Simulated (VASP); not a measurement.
# EuSb (Imm2) in VASP: single point with PBEsol

Aim: the single point of EuSb with PBEsol.

Everything below comes from runs of VASP 6.6.1. Logs are shortened: lines on timing, memory, paths and dates and some standing lists are left out, and cuts for length are marked.

## 1. The cell of the first run

Symmetry: Imm2, No. 44, orthorhombic system. The conventional cell has a = 5.010 Å, b = 5.060 Å, c = 7.120 Å, α = 90.00°, β = 90.00°, γ = 90.00°. Eu (site symmetry mm2) has 4 Sb at 3.07 to 3.09 Å within 4.0 Å. Within 4.0 Å of Sb (site symmetry mm2) lie 4 Eu at 3.07 to 3.09 Å.

## 2. Single point, PBEsol, collinear spin, ferromagnetic start

INCAR reads:

```
  ALGO = Normal
  EDIFF = 1E-6
  ENCUT = 520
  GGA = PS
  ISIF = 2
  ISMEAR = 0
  ISPIN = 2
  LASPH = True
  LCHARG = True
  LELF = True
  LMAXMIX = 6
  LORBIT = 11
  LREAL = False
  LVHAR = True
  LWAVE = False
  MAGMOM = 7.19 0
  NBANDS = 22
  NELM = 150
  PREC = Accurate
  SIGMA = 0.05
```

KPOINTS reads:

```
k-points
0
Gamma
  8 8 8
```

POSCAR reads:

```
EuSb
1.0
    0.0000000000      3.5423286549      3.5423286549
    3.5601293014     -0.0178006465      3.5601293014
    3.5601293014      3.5601293014     -0.0178006465
Eu Sb
1 1
Direct
    0.0000000000      0.0000000000      0.0000000000
    0.2500000000      0.2500000000      0.2500000000
```

Potentials or basis: VASP PAW PBE potentials, release 64 (Eu, Sb).

On the command line:

```bash
> cat potpaw_PBE.64/Eu/POTCAR potpaw_PBE.64/Sb/POTCAR > POTCAR
> mpirun -np 1 vasp_std > vasp.out
```

OUTCAR:

```text
EDIFF = 1E-6
   ENCUT = 520
   GGA = PS
   ISIF = 2
   ISMEAR = 0
   ISPIN = 2
   LASPH = True
   LORBIT = 11
   LREAL = False
   NELM = 150
   PREC = Accurate

 ion  position               nearest neighbor table
   1  0.000  0.000  0.000-   2 3.07   2 3.07   2 3.09   2 3.09
   2  0.250  0.250  0.250-   1 3.07   1 3.07   1 3.09   1 3.09

  LATTYP: Found a body centered orthorhombic cell.
 ALAT       =     5.0096092261
 B/A-ratio  =     1.0100502513
 C/A-ratio  =     1.4213201632

  Lattice vectors:

 A1 = (  -3.5601293014,   0.0178006465,  -3.5601293014)
 A2 = (  -3.5601293014,  -0.0178006465,   3.5601293014)
 A3 = (   3.5601293014,   3.5601293014,  -0.0178006465)

Analysis of symmetry for initial positions (statically):
=====================================================================
 Subroutine PRICEL returns:
 Original cell was already a primitive cell.

 Routine SETGRP: Setting up the symmetry group for a
 body centered orthorhombic supercell.

 Subroutine GETGRP returns: Found  4 space group operations
 (whereof  4 operations were pure point group operations)
 out of a pool of  8 trial point group operations.

The static configuration has the point symmetry C_2v.

Analysis of symmetry for dynamics (positions and initial velocities):
=====================================================================
 Subroutine PRICEL returns:
 Original cell was already a primitive cell.

 Routine SETGRP: Setting up the symmetry group for a
 body centered orthorhombic supercell.

 Subroutine GETGRP returns: Found  4 space group operations
 (whereof  4 operations were pure point group operations)
 out of a pool of  8 trial point group operations.

The dynamic configuration has the point symmetry C_2v.

Analysis of structural, dynamic, and magnetic symmetry:
=====================================================================
 Subroutine PRICEL returns:
 Original cell was already a primitive cell.

 Routine SETGRP: Setting up the symmetry group for a
 body centered orthorhombic supercell.

 Subroutine GETGRP returns: Found  4 space group operations
 (whereof  4 operations were pure point group operations)
 out of a pool of  8 trial point group operations.

The overall configuration has the point symmetry C_2v.

 Subroutine INISYM returns: Found  4 space group operations
 (whereof  4 operations are pure point group operations),
 and found     1 'primitive' translations

----------------------------------------------------------------------------------------

                                     Primitive cell

  volume of cell :      90.2436

  direct lattice vectors                    reciprocal lattice vectors
     0.000000000  3.542328655  3.542328655    -0.140444337  0.141150088  0.141150088
     3.560129301 -0.017800646  3.560129301     0.140444337 -0.139745609  0.139745609
     3.560129301  3.560129301 -0.017800646     0.140444337  0.139745609 -0.139745609

  length of vectors
     5.009609226  5.034814609  5.034814609     0.244072338  0.242450577  0.242450577

  position of ions in fractional coordinates (direct lattice)
     0.000000000  0.000000000  0.000000000
     0.250000000  0.250000000  0.250000000

  ion indices of the primitive-cell ions
   primitive index   ion index
                 1           1
                 2           2

----------------------------------------------------------------------------------------

 KPOINTS: k-points

Automatic generation of k-mesh.
 Grid dimensions read from file:
 generate k-points for:    8    8    8

 Generating k-lattice:

  Cartesian coordinates                     Fractional coordinates (reciprocal lattice)
    -0.017555542  0.017643761  0.017643761     0.125000000  0.000000000  0.000000000
     0.017555542 -0.017468201  0.017468201     0.000000000  0.125000000 -0.000000000
     0.017555542  0.017468201 -0.017468201     0.000000000 -0.000000000  0.125000000

  Length of vectors
     0.030509042  0.030306322  0.030306322

  Shift w.r.t. Gamma in fractional coordinates (k-lattice)
     0.000000000  0.000000000  0.000000000

 Subroutine IBZKPT returns following result:
 ===========================================

 Found     95 irreducible k-points:

 Following reciprocal coordinates:
            Coordinates               Weight
  0.000000  0.000000  0.000000      1.000000
  0.125000  0.000000  0.000000      4.000000
  0.250000  0.000000  0.000000      4.000000
  0.375000  0.000000 -0.000000      4.000000
  0.500000  0.000000  0.000000      2.000000
  0.000000  0.125000 -0.000000      4.000000
[... 16 lines left out ...]
  0.125000  0.375000  0.000000      8.000000
  0.250000  0.375000  0.000000      8.000000
 [... further k-points ...]
   k-points           NKPTS =     95   k-points in BZ     NKDIM =     95   number of bands    NBANDS=     22
   number of dos      NEDOS =    301   number of ions     NIONS =      2
   total plane-waves  NPLWV =  64000
   dimension x,y,z NGX =    40 NGY =   40 NGZ =   40
   dimension x,y,z NGXF=    80 NGYF=   80 NGZF=   80
   ions per type =               1   1
   NGX,Y,Z   is equivalent  to a cutoff of  13.27, 13.21, 13.21 a.u.
   NGXF,Y,Z  is equivalent  to a cutoff of  26.55, 26.42, 26.42 a.u.
 SYSTEM =  unknown system
   PREC   = accura    normal or accurate (medium, high low for compatibility)
   ISTART =      0    job   : 0-new  1-cont  2-samecut
   ICHARG =      2    charge: 1-file 2-atom 10-const
   ISPIN  =      2    spin polarized calculation?
   LNONCOLLINEAR =      F non collinear calculations
   LSORBIT =      F    spin-orbit coupling
   LASPH  =      T    aspherical Exc in radial PAW
   ENCUT  =  520.0 eV  38.22 Ry    6.18 a.u.   9.31  9.36  9.36*2*pi/ulx,y,z
   NELM   =    150;   NELMIN=  2; NELMDL= -5     # of ELM steps
   EDIFF  = 0.1E-05   stopping-criterion for ELM
   LREAL  =      F    real-space projection
[... 7 lines left out ...]
   TEBEG  =    0.0;   TEEND  =   0.0 temperature during run
   PSTRESS=    0.0 pullay stress
   NELECT =      22.0000    total number of electrons
   NUPDOWN=      -1.0000    fix difference up-down
   EMIN   =  10.00;   EMAX   =-10.00  energy-range for DOS
   EFERMI =   0.00;   METHOD = LEGACY
   ISMEAR =     0;   SIGMA  =   0.05  broadening in eV -4-tet -1-fermi 0-gaus
   EFERMI_NEDOS =   21; number of points for ismear=-14 and -15
   IALGO  =     38    algorithm
   IMIX   =      4    mixing-type and parameters
     AMIX     =   0.40;   BMIX     =  1.00
     AMIX_MAG =   1.60;   BMIX_MAG =  1.00
  volume/ion in A,a.u.               =      45.12       304.50
  Fermi-wavevector in a.u.,A,eV,Ry     =   1.022689  1.932602 14.230235  1.045893
  Thomas-Fermi vector in A             =   2.156382
   LORBIT       =     11    0 simple, 1 ext, 2 COOP (PROOUT), +10 PAW based schemes
   GGA     = PS    functional components
   LHFCALC =     F    Hartree Fock is set to
   AEXX    =    0.0000 exact exchange contribution
   IVDW    =     0    specifies the selected vdW correction
   LEPSILON=     F    determine dielectric tensor
   LRPA    =     F    only Hartree local field effects (RPA)
 spin polarized calculation
 Gauss-broadening in eV      SIGMA  =   0.05
  energy-cutoff  :      520.00
  volume of cell :       90.24
 maximum number of plane-waves:      2446
 NGX is ok and might be reduce to    40
   NGX = 19   NGY = 19   NGZ = 19

 number of electron      22.0000004 magnetization       6.0007298

 Free energy of the ion-electron system (eV)
  ---------------------------------------------------
  ext. energy  EPLUGINS =         0.00000000
  ---------------------------------------------------
  free energy    TOTEN  =       -16.80120341 eV

  energy without entropy =      -16.79532402  energy(sigma->0) =      -16.79826371

 E-fermi :   1.2952     XC(G=0):  -8.0570

 val. band max:        1.2942529841   @ k =   0.3750   0.0000  -0.0000
 cond. band min:       1.2979304864   @ k =   0.5000   0.0000   0.0000
 fundamental gap:      0.0036775024
 Fermi energy:         1.2952400110

 spin component 1

 k-point     1 :       0.0000    0.0000    0.0000
  band No.  band energies     occupation
      1     -39.8573      1.00000
      2     -18.5205      1.00000
      3     -18.5182      1.00000
      4     -18.5157      1.00000
      5      -6.6331      1.00000
      6       0.5916      1.00000
[... 14 lines left out ...]
     21       7.5978      0.00000
     22       8.7771      0.00000
[... 552 lines left out ...]
  band No.  band energies     occupation
      1     -39.8562      1.00000
      2     -18.5541      1.00000
      3     -18.5315      1.00000
      4     -18.5287      1.00000
      5      -6.1740      1.00000
      6      -0.2316      1.00000
[... 14 lines left out ...]
     21       6.8380      0.00000
     22       8.4490      0.00000

 [... further k-points ...]

 spin component 2

 k-point     1 :       0.0000    0.0000    0.0000
  band No.  band energies     occupation
      1     -36.9111      1.00000
      2     -16.4103      1.00000
      3     -16.4062      1.00000
      4     -16.4019      1.00000
      5      -6.9037      1.00000
      6       0.6927      1.00000
[... 14 lines left out ...]
     21       7.9579      0.00000
     22       9.1929      0.00000
[... 552 lines left out ...]
  band No.  band energies     occupation
      1     -36.9095      1.00000
      2     -16.4663      1.00000
      3     -16.4271      1.00000
      4     -16.4225      1.00000
      5      -6.4320      1.00000
      6      -0.2780      1.00000
[... 14 lines left out ...]
     21       7.2455      0.00000
     22       8.8478      0.00000

 [... further k-points ...]

------------------------ aborting loop because EDIFF is reached ----------------------------------------

  FORCE on cell =-STRESS in cart. coord.  units (eV):
  Direction    XX          YY          ZZ          XY          YZ          ZX
  --------------------------------------------------------------------------------------
  -------------------------------------------------------------------------------------
  Total       -0.0372882     -0.0389046     -0.0389046      0.0000000      0.1116565      0.0000000
  in kB       -0.6620108     -0.6907095     -0.6907095      0.0000000      1.9823393      0.0000000
  external PRESSURE =      -0.6811432 kB  Pullay stress =       0.0000000 kB

 VOLUME and BASIS-vectors are now :
 -----------------------------------------------------------------------------
  energy-cutoff  :      520.00
  volume of cell :       90.24
      direct lattice vectors                 reciprocal lattice vectors
     0.000000000  3.542328655  3.542328655    -0.140444337  0.141150088  0.141150088
     3.560129301 -0.017800646  3.560129301     0.140444337 -0.139745609  0.139745609
     3.560129301  3.560129301 -0.017800646     0.140444337  0.139745609 -0.139745609

 POSITION                                       TOTAL-FORCE (eV/Angst)
 -----------------------------------------------------------------------------------
      0.00000      0.00000      0.00000        -0.073306     -0.000000     -0.000000
      1.78006      1.77116      1.77116         0.073306      0.000000      0.000000
 -----------------------------------------------------------------------------------
    total drift:                                0.001278      0.000000      0.000000

  FREE ENERGIE OF THE ION-ELECTRON SYSTEM (eV)
  ---------------------------------------------------
  free  energy   TOTEN  =       -16.8012034104 eV

  energy  without entropy=      -16.7953240162  energy(sigma->0) =      -16.79826371

 total charge

# of ion       s       p       d       f       tot
--------------------------------------------------
    1        2.055   5.696   0.365   6.512  14.628
    2        1.144   1.388   0.005   0.000   2.537
--------------------------------------------------
tot          3.199   7.084   0.370   6.512  17.165

 magnetization (x)

# of ion       s       p       d       f       tot
--------------------------------------------------
    1       -0.004  -0.116   0.019   6.476   6.375
    2       -0.007  -0.245   0.001   0.000  -0.251
--------------------------------------------------
tot         -0.012  -0.361   0.021   6.476   6.124
```

Run time: 19 min. Hardware: 1 thread of Intel Xeon (Emerald Rapids), shared host; peak memory 0.54 GiB.

What came out:

| Quantity | Value |
| --- | --- |
| Free energy | -16.8012 eV |
| Pressure | -0.1 GPa |
| Largest force | 0.073 eV/Å |
| Band gap on the k mesh | zero (filled and empty bands overlap) |
| Net moment | 6.00 μB per cell |
| Site moments | Eu +6.38; Sb -0.25 μB |
| Valence electrons inside the program's atomic spheres | Eu 14.63; Sb 2.54 |

Forces in eV/Å, atoms in the order of the input:
```
Eu  -0.073  0.000  0.000
Sb   0.073  0.000  0.000
```

Levels at points of the mesh, in eV from the Fermi level:
Spin up:
```csv
k point,band 11,band 12,band 13,band 14,band 15,band 16,band 17,band 18
"(0.00, 0.00, 0.00)",-0.29,-0.29,-0.13,-0.12,-0.12,2.48,3.07,3.07
"(0.50, 0.00, 0.00)",-0.32,-0.32,-0.29,-0.01,0.00,3.02,3.34,3.37
"(0.00, 0.50, 0.00)",-0.32,-0.32,-0.29,0.00,0.01,3.04,3.34,3.36
"(0.50, 0.50, 0.00)",-0.32,-0.31,-0.31,0.29,0.29,1.58,2.85,3.80
"(0.00, 0.50, 0.50)",-0.32,-0.31,-0.31,0.28,0.31,1.58,2.85,3.80
```
Spin down:
| k point | band 6 | band 7 | band 8 | band 9 | band 10 | band 11 |
| --- | --- | --- | --- | --- | --- | --- |
| (0.00, 0.00, 0.00) | -0.60 | -0.59 | -0.58 | 2.30 | 3.63 | 3.63 |
| (0.50, 0.00, 0.00) | -1.58 | -0.38 | -0.37 | 3.31 | 3.73 | 3.75 |
| (0.00, 0.50, 0.00) | -1.59 | -0.37 | -0.36 | 3.33 | 3.73 | 3.75 |
| (0.50, 0.50, 0.00) | -1.85 | -0.08 | -0.08 | 1.86 | 3.14 | 4.13 |
| (0.00, 0.50, 0.50) | -1.85 | -0.09 | -0.07 | 1.86 | 3.14 | 4.13 |

Caveat: the PAW data sets were made with another functional, which shifts forces and pressure a little; spin-orbit coupling is left out, which moves the levels of the heavy elements; a cell with one magnetic atom can't hold antiferromagnetic order, which such compounds often take; semilocal functionals describe open f shells poorly, which spoils levels, moments and volumes.
